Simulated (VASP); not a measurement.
# Fe (P4/nmm) in VASP: a series of runs

The runs below take Fe through single point, with PBE.

Everything below comes from runs of VASP 6.6.1. Logs are shortened: lines on timing, memory, paths and dates and some standing lists are left out, and cuts for length are marked.

**1. The cell of the first run**

The structure is tetragonal, space group P4/nmm (No. 129). Conventional cell: a = 2.866 Å, b = 2.866 Å, c = 2.866 Å, α = 90.00°, β = 90.00°, γ = 90.00°. Within 3.2 Å of Fe (site symmetry 4mm) lie 14 Fe at 2.46 to 2.87 Å.

**2. Single point, PBE, non-collinear spin, typed start**

INCAR reads:

```
PREC = Accurate ; ENCUT = 600
EDIFF = 1E-6 ; ISMEAR = -1
SIGMA = 0.27211386245988 ; LREAL = False
LASPH = True ; NELM = 200
ALGO = Normal ; ISIF = 2
LWAVE = False ; LCHARG = True
LNONCOLLINEAR = True ; MAGMOM = 0 0 2 0.518 0 1.932
LORBIT = 11 ; LMAXMIX = 4
GGA = PE ; LVHAR = True
NBANDS = 28 ; GGA_COMPAT = False
```

KPOINTS reads:

```
regular mesh
0
Gamma
  2 2 2
```

POSCAR reads:

```
Fe
1.0
    2.8660000000      0.0000000000      0.0000000000
    0.0000000000      2.8660000000      0.0000000000
    0.0000000000      0.0000000000      2.8660000000
Fe
2
Direct
    0.0069783671      0.0000000000      0.0000000000
    0.5200000000      0.5000000000      0.5000000000
```

Potentials or basis: VASP PAW PBE potentials, release 64 (Fe).

Launch:

```bash
> cat potpaw_PBE.64/Fe/POTCAR > POTCAR
> mpirun -np 1 vasp_ncl > vasp.out
```

OUTCAR:

```text
PREC = Accurate
   ENCUT = 600
   EDIFF = 1E-6
   ISMEAR = -1
   LREAL = False
   LASPH = True
   NELM = 200
   ISIF = 2
   LNONCOLLINEAR = True
   LORBIT = 11
   GGA = PE

 ion  position               nearest neighbor table
   1  0.007  0.000  0.000-   2 2.46   2 2.46   2 2.46   2 2.46   2 2.50   2 2.50   2 2.50   2 2.50

   2  0.520  0.500  0.500-   1 2.46   1 2.46   1 2.46   1 2.46   1 2.50   1 2.50   1 2.50   1 2.50

  LATTYP: Found a simple cubic cell.
 ALAT       =     2.8660000000

  Lattice vectors:

 A1 = (   2.8660000000,   0.0000000000,   0.0000000000)
 A2 = (   0.0000000000,   2.8660000000,   0.0000000000)
 A3 = (   0.0000000000,   0.0000000000,   2.8660000000)

Analysis of symmetry for initial positions (statically):
=====================================================================
 Subroutine PRICEL returns:
 Original cell was already a primitive cell.

 Routine SETGRP: Setting up the symmetry group for a
 simple cubic supercell.

 Subroutine GETGRP returns: Found 16 space group operations
 (whereof  8 operations were pure point group operations)
 out of a pool of 48 trial point group operations.

The static configuration has the point symmetry C_4v.
 The point group associated with its full space group is D_4h.

Analysis of symmetry for dynamics (positions and initial velocities):
=====================================================================
 Subroutine PRICEL returns:
 Original cell was already a primitive cell.

 Routine SETGRP: Setting up the symmetry group for a
 simple cubic supercell.

 Subroutine GETGRP returns: Found 16 space group operations
 (whereof  8 operations were pure point group operations)
 out of a pool of 48 trial point group operations.

The dynamic configuration has the point symmetry C_4v.
 The point group associated with its full space group is D_4h.

Analysis of structural, dynamic, and magnetic symmetry:
=====================================================================
 Subroutine PRICEL returns:
 Original cell was already a primitive cell.

 Routine SETGRP: Setting up the symmetry group for a
 simple cubic supercell.

 Subroutine GETGRP returns: Found  1 space group operations
 (whereof  1 operations were pure point group operations)
 out of a pool of 48 trial point group operations.

The overall configuration has the point symmetry C_1 .

 Subroutine INISYM returns: Found  1 space group operations
[... 105 lines left out ...]
   GGA     = PE    functional components
   LHFCALC =     F    Hartree Fock is set to
   AEXX    =    0.0000 exact exchange contribution
   IVDW    =     0    specifies the selected vdW correction
   LEPSILON=     F    determine dielectric tensor
   LRPA    =     F    only Hartree local field effects (RPA)
  energy-cutoff  :      600.00
  volume of cell :       23.54
 maximum number of plane-waves:      1680
 NGX is ok and might be reduce to    24

 number of electron      15.9999994 magnetization       0.5677644      0.0043221      4.3588727

 number of electron      15.9999994 magnetization       0.6086945     -0.0012052      4.6125736

 Free energy of the ion-electron system (eV)
  ---------------------------------------------------
  ext. energy  EPLUGINS =         0.00000000
  ---------------------------------------------------
  free energy    TOTEN  =       -14.97883217 eV

  energy without entropy =      -13.96628164  energy(sigma->0) =      -14.47255690

 E-fermi :   5.8751     XC(G=0): -12.9008

 val. band max:        5.8447949528   @ k =   0.5000   0.0000   0.0000
 cond. band min:       6.0659053796   @ k =   0.0000   0.5000   0.5000
 fundamental gap:      0.2211104268
 Fermi energy:         5.8751386906

 k-point     1 :       0.0000    0.0000    0.0000
  band No.  band energies     occupation
      1      -2.9848      1.00000
      2      -2.3479      1.00000
      3       0.8903      1.00000
      4       0.8957      1.00000
      5       2.8395      0.99999
      6       2.8437      0.99999
[... 237 lines left out ...]
     27      14.7971      0.00000
     28      14.7971      0.00000

------------------------ aborting loop because EDIFF is reached ----------------------------------------

  FORCE on cell =-STRESS in cart. coord.  units (eV):
  Direction    XX          YY          ZZ          XY          YZ          ZX
  --------------------------------------------------------------------------------------
  -------------------------------------------------------------------------------------
  Total        1.2483249      1.2959586      1.2955792      0.0000070      0.0000062      0.0000034
  in kB       84.9590508     88.2009262     88.1751080      0.0004767      0.0004202      0.0002344
  external PRESSURE =      87.1116950 kB  Pullay stress =       0.0000000 kB

 VOLUME and BASIS-vectors are now :
 -----------------------------------------------------------------------------
  energy-cutoff  :      600.00
  volume of cell :       23.54
      direct lattice vectors                 reciprocal lattice vectors
     2.866000000  0.000000000  0.000000000     0.348918353  0.000000000  0.000000000
     0.000000000  2.866000000  0.000000000     0.000000000  0.348918353  0.000000000
     0.000000000  0.000000000  2.866000000     0.000000000  0.000000000  0.348918353

 POSITION                                       TOTAL-FORCE (eV/Angst)
 -----------------------------------------------------------------------------------
      0.02000      0.00000      0.00000         0.084235      0.000001      0.000001
      1.49032      1.43300      1.43300        -0.084235     -0.000001     -0.000001
 -----------------------------------------------------------------------------------
    total drift:                                0.000045     -0.000004     -0.000001

  FREE ENERGIE OF THE ION-ELECTRON SYSTEM (eV)
  ---------------------------------------------------
  free  energy   TOTEN  =       -14.9788321668 eV

  energy  without entropy=      -13.9662816362  energy(sigma->0) =      -14.47255690

 total charge

# of ion       s       p       d       tot
------------------------------------------
    1        0.469   0.503   6.246   7.218
    2        0.469   0.503   6.246   7.218
--------------------------------------------------
tot          0.938   1.007  12.492  14.436

 magnetization (x)

# of ion       s       p       d       tot
------------------------------------------
    1        0.001   0.015   0.273   0.289
    2        0.001   0.015   0.281   0.297
--------------------------------------------------
tot          0.002   0.031   0.554   0.586

 magnetization (y)

# of ion       s       p       d       tot
------------------------------------------
    1       -0.000  -0.000  -0.001  -0.001
    2       -0.000  -0.000  -0.001  -0.001
--------------------------------------------------
tot         -0.000  -0.000  -0.001  -0.001

 magnetization (z)

# of ion       s       p       d       tot
------------------------------------------
    1        0.008   0.116   2.099   2.222
    2        0.008   0.116   2.098   2.221
--------------------------------------------------
tot          0.016   0.231   4.196   4.444
```

OSZICAR:

```text
N       E                     dE             d eps       ncg     rms          rms(c)
DAV:   1     0.116851695524E+03    0.11685E+03   -0.73035E+03   464   0.163E+03
DAV:   2    -0.114868829407E+02   -0.12834E+03   -0.11980E+03   448   0.315E+02
[... 19 lines left out ...]
DAV:  22    -0.149788207647E+02   -0.88779E-04   -0.87532E-04   472   0.280E-01    0.247E-02
DAV:  23    -0.149788272753E+02   -0.65106E-05   -0.78922E-04   608   0.672E-01    0.169E-02
DAV:  24    -0.149788292471E+02   -0.19718E-05   -0.72104E-04   540   0.659E-01    0.101E-02
DAV:  25    -0.149788288761E+02    0.37099E-06   -0.37650E-04   628   0.436E-01    0.994E-03
DAV:  26    -0.149788314265E+02   -0.25504E-05   -0.31117E-05   708   0.126E-01    0.490E-03
DAV:  27    -0.149788321668E+02   -0.74027E-06   -0.11617E-06   356   0.178E-02
   1 F= -.14978832E+02 E0= -.14472557E+02  d E =-.101255E+01  mag=     0.6086    -0.0012     4.6116
```

Run time: 28 s. Hardware: 1 thread of Intel Xeon (Emerald Rapids), shared host; peak memory 0.19 GiB.

Results:

```
Free energy                                           : -14.9788 eV
Pressure                                              : 8.7 GPa
Largest force                                         : 0.084 eV/Å
Band gap on the k mesh                                : zero (bands 16 and 17 overlap by 0.43 eV)
Net moment                                            : 4.65 μB per cell
Valence electrons inside the program's atomic spheres : Fe 7.22
```

Forces on the atoms (eV/Å):
```
Fe   0.084  0.000  0.000
Fe  -0.084  0.000  0.000
```

Stress tensor (GPa, compression positive):
```
8.50 0.00 0.00
0.00 8.82 0.00
0.00 0.00 8.82
```

Moments on the atoms (μB; x, y, z):
```
Fe  0.29 0.00 2.22
Fe  0.30 0.00 2.22
```

Caveat: the k points lie up to 1.10 Å⁻¹ apart, too coarse for converged energies, forces and pressures; so wide a smearing shifts energies and pressures.

**3. Single point, PBE, non-collinear spin, typed start**

INCAR reads:

```
ALGO = Normal ; EDIFF = 1E-6
ENCUT = 600 ; GGA = PE
GGA_COMPAT = False ; ISIF = 2
ISMEAR = -1 ; LASPH = True
LCHARG = False ; LMAXMIX = 4
LNONCOLLINEAR = True ; LORBIT = 11
LREAL = False ; LWAVE = False
MAGMOM = 0 0 2 1.414 0 1.414 ; NBANDS = 28
NELM = 200 ; PREC = Accurate
SIGMA = 0.27211386245988
```

KPOINTS reads:

```
k-points
0
Gamma
  2 2 2
```

POSCAR is that of step 2.

Potentials or basis: VASP PAW PBE potentials, release 64 (Fe).

Launch:

```bash
> cat potpaw_PBE.64/Fe/POTCAR > POTCAR
> mpirun -np 1 vasp_ncl > vasp.out
```

It took 64 s on 1 thread of Intel Xeon 8481C, shared host; peak memory 0.2 GiB.

It converged, with:

```
Free energy                                           : -14.9754 eV
Pressure                                              : 9.0 GPa
Largest force                                         : 0.134 eV/Å
Band gap on the k mesh                                : zero (bands 16 and 17 overlap by 0.61 eV)
Net moment                                            : 4.14 μB per cell
Valence electrons inside the program's atomic spheres : Fe 7.21
```

Forces on the atoms (eV/Å):
```
Fe   0.134  0.000  0.000
Fe  -0.134  0.000  0.000
```

Stress tensor (GPa, compression positive):
```
8.76 0.00 0.00
0.00 9.05 0.00
0.00 0.00 9.04
```

Levels at points of the mesh, in eV from the Fermi level:
```csv
k point,band 12,band 13,band 14,band 15,band 16,band 17,band 18,band 19
"(0.00, 0.00, 0.00)",-1.00,-1.00,-1.00,0.20,0.20,0.21,1.22,1.23
"(0.50, 0.00, 0.00)",-1.26,-1.06,-0.82,-0.29,-0.29,-0.28,-0.28,-0.27
"(0.00, 0.50, 0.00)",-1.34,-0.96,-0.96,-0.30,-0.30,-0.26,-0.26,-0.18
"(0.00, 0.00, 0.50)",-1.34,-0.96,-0.96,-0.30,-0.30,-0.26,-0.26,-0.18
"(0.50, 0.50, 0.00)",-1.15,-0.09,-0.09,0.33,0.33,0.40,0.40,1.10
"(0.00, 0.50, 0.50)",-1.15,-0.10,-0.10,0.32,0.32,0.41,0.41,1.08
"(0.50, 0.00, 0.50)",-1.15,-0.09,-0.09,0.33,0.33,0.40,0.40,1.10
"(0.50, 0.50, 0.50)",-2.02,-1.14,-1.14,-1.14,-1.14,1.63,1.63,1.63
```

Moments on the atoms (μB; x, y, z):
```
Fe  -0.24  0.00  2.26
Fe   1.76  0.00  1.43
```

Caveat: the k points lie up to 1.10 Å⁻¹ apart, too coarse for converged energies and pressures of a metal; so wide a smearing shifts energies and pressures.

**4. Single point, PBE, non-collinear spin, typed start**

INCAR reads:

```
SYSTEM = Fe
ALGO = Normal
EDIFF = 1E-6
ENCUT = 600
GGA = PE
GGA_COMPAT = .False.
ISIF = 2
ISMEAR = -1
LASPH = .True.
LCHARG = .True.
LMAXMIX = 4
LNONCOLLINEAR = .True.
LORBIT = 11
LREAL = .False.
LVHAR = .True.
LWAVE = .False.
MAGMOM = 0 0 2 0.894 0 1.789
NBANDS = 28
NELM = 200
PREC = Accurate
SIGMA = 0.27211386245988
```

KPOINTS reads:

```
k-points
0
Gamma
  2 2 2
  0 0 0
```

POSCAR is that of step 3.

Launch:

```bash
> cat potpaw_PBE.64/Fe/POTCAR > POTCAR
> mpirun -np 1 vasp_ncl > vasp.out
```

It took 37 s on 1 thread of Intel Xeon 8481C, shared host; peak memory 0.2 GiB.

Results (log left out):

* Free energy: -14.9789 eV
* Pressure: 10.2 GPa
* Largest force: 0.086 eV/Å
* Band gap on the k mesh: zero (bands 16 and 17 overlap by 0.43 eV)
* Net moment: 4.64 μB per cell
* Valence electrons inside the program's atomic spheres: Fe 7.22

Forces in eV/Å, atoms in the order of the input:
```
Fe   0.086  0.000  0.000
Fe  -0.086  0.000  0.000
```

Stress tensor (GPa, compression positive):
```
 9.95  0.00  0.00
 0.00 10.27  0.00
 0.00  0.00 10.27
```

Levels at points of the mesh, in eV from the Fermi level:
```csv
k point,band 12,band 13,band 14,band 15,band 16,band 17,band 18,band 19,band 20,band 21
"(0.00, 0.00, 0.00)",-0.64,-0.63,-0.63,-0.05,-0.05,-0.04,1.38,1.40,1.94,1.94
"(0.50, 0.00, 0.00)",-1.17,-1.03,-0.75,-0.24,-0.24,-0.23,-0.23,-0.23,-0.04,0.52
"(0.00, 0.50, 0.00)",-1.26,-0.92,-0.92,-0.25,-0.25,-0.21,-0.21,-0.13,-0.13,0.65
"(0.00, 0.00, 0.50)",-1.26,-0.92,-0.92,-0.25,-0.25,-0.21,-0.21,-0.13,-0.13,0.65
"(0.50, 0.50, 0.00)",-1.10,-0.11,-0.11,0.20,0.20,0.48,0.48,1.25,1.25,1.64
"(0.00, 0.50, 0.50)",-1.10,-0.12,-0.12,0.19,0.19,0.49,0.49,1.23,1.23,1.64
"(0.50, 0.00, 0.50)",-1.10,-0.11,-0.11,0.20,0.20,0.48,0.48,1.25,1.25,1.64
"(0.50, 0.50, 0.50)",-1.95,-1.07,-1.07,-1.07,-1.07,1.68,1.68,1.68,1.68,7.78
```

Moments on the atoms (μB; x, y, z):
```
Fe  0.26 0.00 2.23
Fe  0.76 0.00 2.12
```

Caveat: the k points lie up to 1.10 Å⁻¹ apart, too coarse for converged energies, forces and pressures; so wide a smearing shifts energies and pressures.

**5. Single point, PBE, non-collinear spin, typed start**

INCAR reads:

```
ALGO = Normal
EDIFF = 1E-6
ENCUT = 600
GGA = PE
GGA_COMPAT = F
ISIF = 2
ISMEAR = -1
LASPH = T
LCHARG = F
LMAXMIX = 4
LNONCOLLINEAR = T
LORBIT = 11
LREAL = F
LWAVE = F
MAGMOM = 0 0 2 0.684 0 1.879
NBANDS = 28
NELM = 200
PREC = Accurate
SIGMA = 0.27211386245988
```

KPOINTS reads:

```
k-points
0
Gamma
  2 2 2
```

POSCAR is that of step 4.

Launch:

```bash
> cat potpaw_PBE.64/Fe/POTCAR > POTCAR
> mpirun -np 1 vasp_ncl > vasp.out
```

It took 2.1 min on 1 thread of Intel Xeon (Emerald Rapids), shared host; peak memory 0.2 GiB.

The run converged. Its results:

| Item | Value |
| --- | --- |
| Free energy | -14.9788 eV |
| Pressure | 8.8 GPa |
| Largest force | 0.084 eV/Å |
| Band gap on the k mesh | zero (bands 16 and 17 overlap by 0.43 eV) |
| Net moment | 4.65 μB per cell |
| Valence electrons inside the program's atomic spheres | Fe 7.22 |

Forces on the atoms (eV/Å):
```
Fe   0.084  0.000  0.000
Fe  -0.084  0.000  0.000
```

Stress tensor (GPa, compression positive):
```
8.60 0.00 0.00
0.00 8.93 0.00
0.00 0.00 8.92
```

Levels at points of the mesh, in eV from the Fermi level:
| k point | band 14 | band 15 | band 16 | band 17 | band 18 | band 19 |
| --- | --- | --- | --- | --- | --- | --- |
| (0.00, 0.00, 0.00) | -0.61 | -0.07 | -0.07 | -0.06 | 1.39 | 1.40 |
| (0.50, 0.00, 0.00) | -0.75 | -0.24 | -0.24 | -0.23 | -0.23 | -0.23 |
| (0.00, 0.50, 0.00) | -0.92 | -0.25 | -0.25 | -0.21 | -0.21 | -0.13 |
| (0.00, 0.00, 0.50) | -0.92 | -0.25 | -0.25 | -0.21 | -0.21 | -0.13 |
| (0.50, 0.50, 0.00) | -0.11 | 0.20 | 0.20 | 0.48 | 0.48 | 1.25 |
| (0.00, 0.50, 0.50) | -0.12 | 0.19 | 0.19 | 0.49 | 0.49 | 1.23 |
| (0.50, 0.00, 0.50) | -0.11 | 0.20 | 0.20 | 0.48 | 0.48 | 1.25 |
| (0.50, 0.50, 0.50) | -1.06 | -1.06 | -1.06 | 1.68 | 1.68 | 1.68 |

Moments on the atoms (μB; x, y, z):
```
Fe  0.37 0.00 2.21
Fe  0.41 0.00 2.20
```

Caveat: the k points lie up to 1.10 Å⁻¹ apart, too coarse for converged energies, forces and pressures; so wide a smearing shifts energies and pressures.

The gap in the log of VASP goes by the Fermi energy; the results here count the filled bands.